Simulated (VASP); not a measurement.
# Yb (Im-3m) in VASP: a series of runs

Runs on Yb. Level: LDA. Tasks: single point, relaxation of cell and atoms.

Program: VASP 6.6.1. These are calculated values, not measurements. Logs are shortened: lines on timing, memory, paths and dates and some standing lists are left out, and cuts for length are marked.

## Step 1: The cell of the first run

It takes space group Im-3m (No. 229, cubic). The conventional cell has a = 3.846 Å, b = 3.846 Å, c = 3.846 Å, α = 90.00°, β = 90.00°, γ = 90.00°. Yb (site symmetry m-3m) has 14 Yb at 3.33 to 3.85 Å within 4.4 Å.

This isn't the form of Yb at room conditions, which is fcc.

## Step 2: Single point, LDA

Input file INCAR:

```
SYSTEM = Yb
ALGO     = Normal         ! electronic algorithm
EDIFF    = 1E-6           ! SCF threshold, eV
ENCUT    = 600            ! plane-wave cutoff, eV
GGA      = CA             ! functional
GGA_COMPAT= .False.      
ISIF     = 2              ! what is computed and relaxed
ISMEAR   = 1              ! smearing method
LASPH    = .True.         ! aspherical terms in the spheres
LCHARG   = .False.        ! write CHGCAR
LMAXMIX  = 6              ! l up to which the mixer works
LREAL    = .False.        ! projectors in reciprocal space
LWAVE    = .False.        ! write WAVECAR
NBANDS   = 18             ! bands
NELM     = 200            ! most SCF steps
PREC     = Accurate       ! precision mode
SIGMA    = 0.1            ! smearing width, eV
```

Input file KPOINTS:

```
k-points
0
Gamma
  6 6 6
  0 0 0
```

Input file POSCAR:

```
Yb
1.0
   -1.9231664298      1.9231664298      1.9231664298
    1.9231664298     -1.9231664298      1.9231664298
    1.9231664298      1.9231664298     -1.9231664298
Yb
1
Direct
    0.0000000000      0.0000000000      0.0000000000
```

Potentials or basis: VASP PAW PBE potentials, release 64 (Yb).

Started as:

```sh
> cat potpaw_PBE.64/Yb/POTCAR > POTCAR
> mpirun -np 1 vasp_std > vasp.out
```

OUTCAR:

```text
SYSTEM = Yb
   EDIFF = 1E-6
   ENCUT = 600
   GGA = CA
   ISIF = 2
   ISMEAR = 1
   LASPH = .True.
   LREAL = .False.
   NELM = 200
   PREC = Accurate

 ion  position               nearest neighbor table
   1  0.000  0.000  0.000-

  LATTYP: Found a body centered cubic cell.
 ALAT       =     3.8463328596

  Lattice vectors:

 A1 = (  -1.9231664298,   1.9231664298,   1.9231664298)
 A2 = (   1.9231664298,  -1.9231664298,   1.9231664298)
 A3 = (   1.9231664298,   1.9231664298,  -1.9231664298)

Analysis of symmetry for initial positions (statically):
=====================================================================
 Subroutine PRICEL returns:
 Original cell was already a primitive cell.

 Routine SETGRP: Setting up the symmetry group for a
 body centered cubic supercell.

 Subroutine GETGRP returns: Found 48 space group operations
 (whereof 48 operations were pure point group operations)
 out of a pool of 48 trial point group operations.

The static configuration has the point symmetry O_h .

Analysis of symmetry for dynamics (positions and initial velocities):
=====================================================================
 Subroutine PRICEL returns:
 Original cell was already a primitive cell.

 Routine SETGRP: Setting up the symmetry group for a
 body centered cubic supercell.

 Subroutine GETGRP returns: Found 48 space group operations
 (whereof 48 operations were pure point group operations)
 out of a pool of 48 trial point group operations.

The dynamic configuration has the point symmetry O_h .

 Subroutine INISYM returns: Found 48 space group operations
 (whereof 48 operations are pure point group operations),
 and found     1 'primitive' translations

----------------------------------------------------------------------------------------

                                     Primitive cell

  volume of cell :      28.4519

  direct lattice vectors                    reciprocal lattice vectors
    -1.923166430  1.923166430  1.923166430     0.000000000  0.259987899  0.259987899
     1.923166430 -1.923166430  1.923166430     0.259987899  0.000000000  0.259987899
     1.923166430  1.923166430 -1.923166430     0.259987899  0.259987899  0.000000000

  length of vectors
     3.331021968  3.331021968  3.331021968     0.367678413  0.367678413  0.367678413

  position of ions in fractional coordinates (direct lattice)
     0.000000000  0.000000000  0.000000000

  ion indices of the primitive-cell ions
   primitive index   ion index
                 1           1

----------------------------------------------------------------------------------------

 KPOINTS: k-points

Automatic generation of k-mesh.
 Grid dimensions read from file:
 generate k-points for:    6    6    6

 Generating k-lattice:

  Cartesian coordinates                     Fractional coordinates (reciprocal lattice)
     0.000000000  0.043331317  0.043331317     0.166666667  0.000000000  0.000000000
     0.043331317  0.000000000  0.043331317     0.000000000  0.166666667  0.000000000
     0.043331317  0.043331317  0.000000000     0.000000000  0.000000000  0.166666667

  Length of vectors
     0.061279736  0.061279736  0.061279736

  Shift w.r.t. Gamma in fractional coordinates (k-lattice)
     0.000000000  0.000000000  0.000000000

 Subroutine IBZKPT returns following result:
 ===========================================

 Found     16 irreducible k-points:

 Following reciprocal coordinates:
            Coordinates               Weight
  0.000000  0.000000  0.000000      1.000000
  0.166667  0.000000  0.000000     12.000000
  0.333333  0.000000  0.000000     12.000000
  0.500000  0.000000  0.000000      6.000000
  0.166667  0.166667  0.000000     24.000000
  0.333333  0.166667 -0.000000     48.000000
[... 8 lines left out ...]
  0.500000  0.500000  0.333333     12.000000
  0.500000  0.500000  0.500000      1.000000
   k-points           NKPTS =     16   k-points in BZ     NKDIM =     16   number of bands    NBANDS=     18
   number of dos      NEDOS =    301   number of ions     NIONS =      1
   total plane-waves  NPLWV =  21952
   dimension x,y,z NGX =    28 NGY =   28 NGZ =   28
   dimension x,y,z NGXF=    56 NGYF=   56 NGZF=   56
   ions per type =               1
   NGX,Y,Z   is equivalent  to a cutoff of  13.97, 13.97, 13.97 a.u.
   NGXF,Y,Z  is equivalent  to a cutoff of  27.95, 27.95, 27.95 a.u.
 SYSTEM =  Yb
   PREC   = accura    normal or accurate (medium, high low for compatibility)
   ISTART =      0    job   : 0-new  1-cont  2-samecut
   ICHARG =      2    charge: 1-file 2-atom 10-const
   ISPIN  =      1    spin polarized calculation?
   LNONCOLLINEAR =      F non collinear calculations
   LSORBIT =      F    spin-orbit coupling
   LASPH  =      T    aspherical Exc in radial PAW
   ENCUT  =  600.0 eV  44.10 Ry    6.64 a.u.   6.65  6.65  6.65*2*pi/ulx,y,z
   NELM   =    200;   NELMIN=  2; NELMDL= -5     # of ELM steps
   EDIFF  = 0.1E-05   stopping-criterion for ELM
   LREAL  =      F    real-space projection
   EDIFFG = 0.1E-04   stopping-criterion for IOM
   NSW    =      0    number of steps for IOM
   IBRION =     -1    ionic relax: 0-MD 1-quasi-New 2-CG
   NFREE  =      0    steps in history (QN), initial steepest desc. (CG)
   ISIF   =      2    stress and relaxation
   ISYM   =      2    0-nonsym 1-usesym 2-fastsym
   POTIM  = 0.5000    time-step for ionic-motion
   TEBEG  =    0.0;   TEEND  =   0.0 temperature during run
   PSTRESS=    0.0 pullay stress
   NELECT =      24.0000    total number of electrons
   NUPDOWN=      -1.0000    fix difference up-down
   EMIN   =  10.00;   EMAX   =-10.00  energy-range for DOS
   EFERMI =   0.00;   METHOD = LEGACY
   ISMEAR =     1;   SIGMA  =   0.10  broadening in eV -4-tet -1-fermi 0-gaus
   EFERMI_NEDOS =   21; number of points for ismear=-14 and -15
   IALGO  =     38    algorithm
   IMIX   =      4    mixing-type and parameters
     AMIX     =   0.40;   BMIX     =  1.00
     AMIX_MAG =   1.60;   BMIX_MAG =  1.00
  volume/ion in A,a.u.               =      28.45       192.00
  Fermi-wavevector in a.u.,A,eV,Ry     =   1.546827  2.923079 32.554298  2.392673
  Thomas-Fermi vector in A             =   2.652008
   LORBIT       =      0    0 simple, 1 ext, 2 COOP (PROOUT), +10 PAW based schemes
   GGA     = CA    functional components
   LHFCALC =     F    Hartree Fock is set to
   AEXX    =    0.0000 exact exchange contribution
   IVDW    =     0    specifies the selected vdW correction
   LEPSILON=     F    determine dielectric tensor
   LRPA    =     F    only Hartree local field effects (RPA)
 non-spin polarized calculation
 Methfessel and Paxton  Order N= 1 SIGMA  =   0.10
  energy-cutoff  :      600.00
  volume of cell :       28.45
 maximum number of plane-waves:       976
 NGX is ok and might be reduce to    28

 number of electron      24.0000006 magnetization

 Free energy of the ion-electron system (eV)
  ---------------------------------------------------
  ext. energy  EPLUGINS =         0.00000000
  ---------------------------------------------------
  free energy    TOTEN  =        -4.20252820 eV

  energy without entropy =       -4.20754305  energy(sigma->0) =       -4.20419982

 E-fermi :   1.8711     XC(G=0): -10.8779

 val. band max:        1.8588066763   @ k =   0.3333   0.1667   0.1667
 cond. band min:       2.1304280957   @ k =   0.3333   0.3333   0.0000
 fundamental gap:      0.2716214194
 Fermi energy:         1.8710602054

 k-point     1 :       0.0000    0.0000    0.0000
  band No.  band energies     occupation
      1     -49.2454      2.00000
      2     -21.4076      2.00000
      3     -21.4076      2.00000
      4     -21.4076      2.00000
      5      -3.5415      2.00000
      6       1.4673      2.00000
[... 10 lines left out ...]
     17       7.4598      0.00000
     18      14.2258      0.00000

 k-point     2 :       0.1667    0.0000    0.0000
  band No.  band energies     occupation
      1     -49.2318      2.00000
      2     -21.6047      2.00000
      3     -21.4679      2.00000
      4     -21.4088      2.00000
      5      -2.6945      2.00000
      6       1.4667      2.00000
[... 10 lines left out ...]
     17       7.4925      0.00000
     18      14.8876      0.00000

 k-point     3 :       0.3333    0.0000    0.0000
  band No.  band energies     occupation
      1     -49.2043      2.00000
      2     -21.9750      2.00000
      3     -21.5863      2.00000
      4     -21.4115      2.00000
      5      -0.8279      2.00000
      6       1.4826      2.00000
[... 10 lines left out ...]
     17       8.4461      0.00000
     18      13.2585      0.00000

 k-point     4 :       0.5000    0.0000    0.0000
  band No.  band energies     occupation
      1     -49.1906      2.00000
      2     -22.1497      2.00000
      3     -21.6443      2.00000
      4     -21.4129      2.00000
      5       0.0423      2.00000
      6       1.4775      2.00000
[... 10 lines left out ...]
     17      10.8379      0.00000
     18      11.7288      0.00000

 k-point     5 :       0.1667    0.1667    0.0000
  band No.  band energies     occupation
      1     -49.2112      2.00000
      2     -21.8560      2.00000
      3     -21.5471      2.00000
      4     -21.4525      2.00000
      5      -1.2563      2.00000
      6       1.4614      2.00000
[... 10 lines left out ...]
     17       8.1186      0.00000
     18      14.0403      0.00000

 k-point     6 :       0.3333    0.1667   -0.0000
  band No.  band energies     occupation
      1     -49.1906      2.00000
      2     -22.0577      2.00000
      3     -21.6899      2.00000
      4     -21.4693      2.00000
      5       0.4273      2.00000
      6       1.4805      2.00000
[... 139 lines left out ...]
 k-point    13 :      -0.3333    0.5000    0.1667
  band No.  band energies     occupation
      1     -49.1752      2.00000
      2     -22.0009      2.00000
      3     -21.8325      2.00000
      4     -21.5941      2.00000
      5       1.2325      2.00000
      6       1.3966      2.00000
[... 10 lines left out ...]
     17      10.6511      0.00000
     18      11.5670      0.00000

 k-point    14 :      -0.3333    0.3333    0.3333
  band No.  band energies     occupation
      1     -49.1710      2.00000
      2     -21.8986      2.00000
      3     -21.7878      2.00000
      4     -21.7878      2.00000
      5       1.0236      2.00000
      6       1.2999      2.00000
[... 10 lines left out ...]
     17       8.3408      0.00000
     18      14.8404      0.00000

 k-point    15 :       0.5000    0.5000    0.3333
  band No.  band energies     occupation
      1     -49.1598      2.00000
      2     -21.9788      2.00000
      3     -21.8529      2.00000
      4     -21.7989      2.00000
      5       1.1831      2.00000
      6       1.3097      2.00000
[... 10 lines left out ...]
     17      10.1988      0.00000
     18      11.2995      0.00000

 k-point    16 :       0.5000    0.5000    0.5000
  band No.  band energies     occupation
      1     -49.1495      2.00000
      2     -21.9203      2.00000
      3     -21.9203      2.00000
      4     -21.9203      2.00000
      5       0.9553      2.00000
      6       0.9553      2.00000
[... 10 lines left out ...]
     17      10.0053      0.00000
     18      10.0053      0.00000

------------------------ aborting loop because EDIFF is reached ----------------------------------------

  FORCE on cell =-STRESS in cart. coord.  units (eV):
  Direction    XX          YY          ZZ          XY          YZ          ZX
  --------------------------------------------------------------------------------------
  -------------------------------------------------------------------------------------
  Total        0.1323967      0.1323967      0.1323967      0.0000000      0.0000000      0.0000000
  in kB        7.4555052      7.4555052      7.4555052      0.0000000      0.0000000      0.0000000
  external PRESSURE =       7.4555052 kB  Pullay stress =       0.0000000 kB

 VOLUME and BASIS-vectors are now :
 -----------------------------------------------------------------------------
  energy-cutoff  :      600.00
  volume of cell :       28.45
      direct lattice vectors                 reciprocal lattice vectors
    -1.923166430  1.923166430  1.923166430     0.000000000  0.259987899  0.259987899
     1.923166430 -1.923166430  1.923166430     0.259987899  0.000000000  0.259987899
     1.923166430  1.923166430 -1.923166430     0.259987899  0.259987899  0.000000000

 POSITION                                       TOTAL-FORCE (eV/Angst)
 -----------------------------------------------------------------------------------
      0.00000      0.00000      0.00000         0.000000     -0.000000      0.000000
 -----------------------------------------------------------------------------------
    total drift:                               -0.000000     -0.000000     -0.000000

  FREE ENERGIE OF THE ION-ELECTRON SYSTEM (eV)
  ---------------------------------------------------
  free  energy   TOTEN  =        -4.2025282000 eV

  energy  without entropy=       -4.2075430505  energy(sigma->0) =       -4.20419982
```

It took 30 s on 1 thread of Intel Xeon 8481C, shared host; peak memory 0.16 GiB.

What came out:

| Property | Result |
| --- | --- |
| Free energy | -4.2025 eV |
| Pressure | 0.7 GPa |
| Band gap on the k mesh | zero (bands 12 and 13 overlap by 0.44 eV) |

Levels at points of the mesh, in eV from the Fermi level:
```
           k point  band 9  band 10  band 11  band 12  band 13  band 14  band 15  band 16
(0.00, 0.00, 0.00)   -0.19    -0.19    -0.19    -0.14     3.19     3.19     3.19     5.59
(0.50, 0.00, 0.00)   -0.24    -0.23    -0.20    -0.17     1.22     1.64     5.41     6.54
(0.50, 0.50, 0.50)   -0.32    -0.32    -0.18    -0.18    -0.18     6.99     6.99     6.99
```

Caveat: the k points lie up to 0.39 Å⁻¹ apart; the PAW data sets were made with another functional, which shifts forces and pressure a little; spin-orbit coupling is left out, which moves the levels of the heavy elements.

## Step 3: Relaxation of cell and atoms, LDA

Input file INCAR:

```
PREC     = Accurate       # precision mode
ENCUT    = 600            # plane-wave cutoff, eV
EDIFF    = 1E-7           # SCF threshold, eV
ISMEAR   = 1              # smearing method
SIGMA    = 0.1            # smearing width, eV
LREAL    = False          # projectors in reciprocal space
LASPH    = True           # aspherical terms in the spheres
NELM     = 200            # most SCF steps
ALGO     = Normal         # electronic algorithm
ISIF     = 3              # what is computed and relaxed
LWAVE    = False          # write WAVECAR
LCHARG   = False          # write CHGCAR
GGA      = CA             # functional
IBRION   = 2              # ionic algorithm
NSW      = 80             # ionic steps
EDIFFG   = -0.02          # ionic threshold
GGA_COMPAT= False        
NELMIN   = 4            
LMAXMIX  = 6              # l up to which the mixer works
```

Input file KPOINTS:

```
regular mesh
0
Gamma
  6 6 6
```

POSCAR is that of step 2.

Potentials or basis: VASP PAW PBE potentials, release 64 (Yb).

Started as:

```sh
> cat potpaw_PBE.64/Yb/POTCAR > POTCAR
> mpirun -np 1 vasp_std > vasp.out
```

It took 5.5 min on 1 thread of Intel Xeon 8481C, shared host; peak memory 0.16 GiB.

It converged, with:

```yaml
Free_energy: -4.2036 eV
Relaxed_volume: 29.25 Å³/atom
Relaxed_cell: a = 3.362 Å, b = 3.362 Å, c = 3.362 Å, α = 109.47°, β = 109.47°, γ = 109.47°
Space_group_after_relaxing_to_0.1_Å: Im-3m (No. 229)
Energy_gained_by_relaxing: 1.0 meV/atom
Ionic_steps: 26
Pressure_after_relaxing: 0.0 GPa
Band_gap_on_the_k_mesh: zero (bands 12 and 13 overlap by 0.43 eV)
```

Step by step:
```tsv
step	energy change (eV)	largest force (eV/Å)	pressure (GPa)	volume (Å³)
1	0.0000	0.0000	-2.05	28.45
2	0.0142	0.0000	2.59	26.98
3	0.0044	0.0000	1.30	27.77
4	0.0023	0.0000	1.08	28.03
5	0.0010	0.0000	1.01	28.24
6	0.0005	0.0000	0.90	28.35
7	0.0002	0.0000	0.77	28.40
8	0.0001	0.0000	0.81	28.43
9	0.0001	0.0000	0.68	28.44
10	0.0000	0.0000	0.61	28.45
11	0.0000	0.0000	0.67	28.45
12	0.0000	0.0000	0.71	28.45
13	0.0000	0.0000	0.73	28.45
14	0.0000	0.0000	0.70	28.45
15	0.0000	0.0000	0.69	28.45
16	0.0000	0.0000	0.64	28.45
17	0.0000	0.0000	0.64	28.45
18	0.0000	0.0000	0.66	28.45
19	0.0000	0.0000	0.65	28.45
20	-0.0010	0.0000	0.76	28.83
21	0.0018	0.0000	-1.43	29.99
22	-0.0011	0.0000	0.49	29.22
23	0.0006	0.0000	-0.84	29.77
24	-0.0007	0.0000	-0.13	29.42
25	-0.0008	0.0000	-2.03	29.38
26	-0.0010	0.0000	-0.03	29.25
```

Final structure:
```cif
data_structure
_symmetry_space_group_name_H-M 'P 1'
_symmetry_Int_Tables_number 1
_cell_length_a 3.3620
_cell_length_b 3.3620
_cell_length_c 3.3620
_cell_angle_alpha 109.471
_cell_angle_beta 109.471
_cell_angle_gamma 109.471
_cell_volume 29.25
loop_
_atom_site_label
_atom_site_type_symbol
_atom_site_fract_x
_atom_site_fract_y
_atom_site_fract_z
_atom_site_occupancy
Yb1 Yb 0.00000 0.00000 0.00000 1
```

Levels at points of the mesh, in eV from the Fermi level:
```tsv
k point	band 9	band 10	band 11	band 12	band 13	band 14	band 15	band 16
(0.00, 0.00, 0.00)	-0.16	-0.16	-0.16	-0.12	3.16	3.16	3.16	5.50
(0.50, 0.00, 0.00)	-0.21	-0.21	-0.18	-0.14	1.24	1.53	5.30	6.42
(0.50, 0.50, 0.50)	-0.28	-0.28	-0.16	-0.16	-0.16	6.77	6.77	6.77
```

Caveat: the k points lie up to 0.38 Å⁻¹ apart in the final cell; the PAW data sets were made with another functional, which shifts forces and pressure a little; spin-orbit coupling is left out, which moves the levels of the heavy elements. Spin polarisation is off, so any magnetic state and its effect on volume and gap are missing.

The gap in the log of VASP goes by the Fermi energy; the results here count the filled bands.